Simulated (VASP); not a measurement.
# Ga4P4CO in VASP: a series of runs, part 2 of 2

VASP 6.6.1. Earlier steps stand in the parts before.

### Step 4. Single point, PBE+D3(BJ)

File INCAR:

```
ALGO     = Normal         # electronic algorithm
DIPOL    = 0.5 0.5 0.250
EDIFF    = 1E-6           # SCF threshold, eV
ENCUT    = 520            # plane-wave cutoff, eV
GGA      = PE             # functional
GGA_COMPAT= F            
IDIPOL   = 3            
ISIF     = 2              # what is computed and relaxed
ISMEAR   = 0              # smearing method
IVDW     = 12             # dispersion correction
LASPH    = T              # aspherical terms in the spheres
LCHARG   = F              # write CHGCAR
LDIPOL   = T            
LREAL    = F              # projectors in reciprocal space
LWAVE    = F              # write WAVECAR
NBANDS   = 52             # bands
NELM     = 120            # most SCF steps
NELMDL   = -8           
PREC     = Accurate       # precision mode
SIGMA    = 0.05           # smearing width, eV
```

File KPOINTS:

```
k-points
0
Gamma
  6 6 1
```

File POSCAR:

```
Ga4P4CO
1.0
    7.7624158061      0.0000000000      0.0000000000
   -3.8812079030      6.7224492828      0.0000000000
    0.0000000000      0.0000000000     18.3968054281
Ga P C O
4 4 1 1
Direct
    0.1666666667      0.3333333333      0.2389983112
    0.1666666667      0.8333333333      0.2389983112
    0.6666666667      0.3333333333      0.2389983112
    0.6666666667      0.8333333333      0.2389983112
    0.3333333333      0.1666666667      0.2174290540
    0.3333333333      0.6666666667      0.2174290540
    0.8333333333      0.1666666667      0.2174290540
    0.8333333333      0.6666666667      0.2174290540
    0.4023793305      0.5976206695      0.3346670949
    0.5976206695      0.4023793305      0.3346670949
```

Potentials or basis: VASP PAW PBE potentials, release 64 (Ga_d, P, C, O).

Started as:

```console
> cat potpaw_PBE.64/Ga_d/POTCAR potpaw_PBE.64/P/POTCAR potpaw_PBE.64/C/POTCAR potpaw_PBE.64/O/POTCAR > POTCAR
> mpirun -np 1 vasp_std > vasp.out
```

OUTCAR:

```text
EDIFF = 1E-6
   ENCUT = 520
   GGA = PE
   ISIF = 2
   ISMEAR = 0
   IVDW = 12
   LASPH = T
   LREAL = F
   NELM = 120
   NELMDL = -8
   PREC = Accurate
 IVDW          = 12

 ion  position               nearest neighbor table
   1  0.167  0.333  0.239-   5 2.28   6 2.28   7 2.28
   2  0.167  0.833  0.239-   6 2.28   5 2.28   8 2.28
   3  0.667  0.333  0.239-  10 1.99   7 2.28   8 2.28   5 2.28
   4  0.667  0.833  0.239-   8 2.28   7 2.28   6 2.28
   5  0.333  0.167  0.217-   1 2.28   2 2.28   3 2.28
   6  0.333  0.667  0.217-   2 2.28   1 2.28   4 2.28   9 2.35
   7  0.833  0.167  0.217-   3 2.28   4 2.28   1 2.28
   8  0.833  0.667  0.217-   4 2.28   3 2.28   2 2.28
   9  0.402  0.598  0.335-   6 2.35
  10  0.598  0.402  0.335-   3 1.99

  LATTYP: Found a hexagonal cell.
 ALAT       =     7.7624158061
 C/A-ratio  =     2.3699845367

  Lattice vectors:

 A1 = (   7.7624158061,   0.0000000000,   0.0000000000)
 A2 = (  -3.8812079030,   6.7224492828,   0.0000000000)
 A3 = (   0.0000000000,   0.0000000000,  18.3968054281)
[... 195 lines left out ...]
      5     -18.6666      2.00000
      6     -18.6528      2.00000
[... 704 lines left out ...]
     51       0.9190      0.00000
     52       0.9567      0.00000

------------------------ aborting loop because EDIFF is reached ----------------------------------------

 vacuum level on the upper side and lower side of the slab       (xc-potential included)         0.473        -0.623

 Edisp (eV)   -1.28024

 E8    (eV) :    -0.5576

  FORCE on cell =-STRESS in cart. coord.  units (eV):
  Direction    XX          YY          ZZ          XY          YZ          ZX
  --------------------------------------------------------------------------------------
  -------------------------------------------------------------------------------------
  Total      -1.30629    -0.24035    -5.80348     0.92313     0.00926    -0.01605
  in kB      -2.18013    -0.40113    -9.68573     1.54066     0.01546    -0.02678
  external pressure =       -4.09 kB  Pullay stress =        0.00 kB

 VOLUME and BASIS-vectors are now :
 -----------------------------------------------------------------------------
  energy-cutoff  :      520.00
  volume of cell :      959.99
      direct lattice vectors                 reciprocal lattice vectors
     7.762415806  0.000000000  0.000000000     0.128825874  0.074377653  0.000000000
    -3.881207903  6.722449283  0.000000000     0.000000000  0.148755306  0.000000000
     0.000000000  0.000000000 18.396805428     0.000000000  0.000000000  0.054357263

 POSITION                                       TOTAL-FORCE (eV/Angst)
 -----------------------------------------------------------------------------------
      0.00000      2.24082      4.39681        -0.038812     -0.241286      0.753524
     -1.94060      5.60204      4.39681        -0.705771      0.407477     -0.006250
      3.88121      2.24082      4.39681        -0.437214      0.252425      2.013544
      1.94060      5.60204      4.39681         0.189554      0.154256      0.753524
      1.94060      1.12041      4.00000        -0.246978     -0.581366     -0.207910
     -0.00000      4.48163      4.00000         0.549581     -0.317301      0.397097
      5.82181      1.12041      4.00000         0.134621     -0.077723     -0.179678
      3.88121      4.48163      4.00000         0.379988      0.504572     -0.207910
      0.80395      4.01747      6.15681         0.369664     -0.213425     -1.805757
      3.07726      2.70497      6.15681        -0.194633      0.112371     -1.510185
 -----------------------------------------------------------------------------------
    total drift:                               -0.000133      0.000076     -0.000078

  FREE ENERGIE OF THE ION-ELECTRON SYSTEM (eV)
  ---------------------------------------------------
  free  energy   TOTEN  =       -41.4060068504 eV

  energy  without entropy=      -41.4014684395  energy(sigma->0) =      -41.40373764

 vacuum level on the upper side and lower side of the slab         2.436         1.291
```

Wall time 51 min (1 thread of Intel Xeon 8259CL, shared host); peak memory 1.3 GiB.

What came out:

```yaml
Free_energy: -41.4060 eV
Largest_force: 2.076 eV/Å
Band_gap_on_the_k_mesh: 0.08 eV (least direct gap 0.12 eV)
Dispersion_energy_per_atom: -0.128 eV
```

Forces on the atoms (eV/Å):
```
Ga  -0.039 -0.241  0.754
Ga  -0.706  0.407 -0.006
Ga  -0.437  0.252  2.014
Ga   0.190  0.154  0.754
P   -0.247 -0.581 -0.208
P    0.550 -0.317  0.397
P    0.135 -0.078 -0.180
P    0.380  0.505 -0.208
C    0.370 -0.213 -1.806
O   -0.195  0.112 -1.510
```

Levels at points of the mesh, in eV from the valence-band top:
```
           k point  band 39  band 40  band 41  band 42  band 43  band 44
(0.00, 0.00, 0.00)    -0.81    -0.38    -0.16     0.29     0.53     1.07
(0.50, 0.00, 0.00)    -0.99    -0.17    -0.05     0.08     0.68     1.88
(0.50, 0.50, 0.00)    -0.75    -0.48    -0.20     0.34     0.68     1.59
```

### Step 5. The runs side by side

| cell | gap on the mesh (eV) | largest force (eV/Å) |
| --- | --- | --- |
| as given, atomic positions A | 0.33 | 8.51 |
| as given, atomic positions B | 1.77 | 0.42 |
| as given, atomic positions C | 0.08 | 2.08 |

Alike in all rows: task single point; level PBE+D3(BJ); potentials or basis VASP PAW PBE potentials, release 64 (Ga_d, P, C, O); no spin polarisation; k mesh 6 × 6 × 1; cutoff (eV) 520; smearing gaussian 0.05 eV.

Total energies depend on the potentials used, so only differences within one code and one set of settings carry meaning.
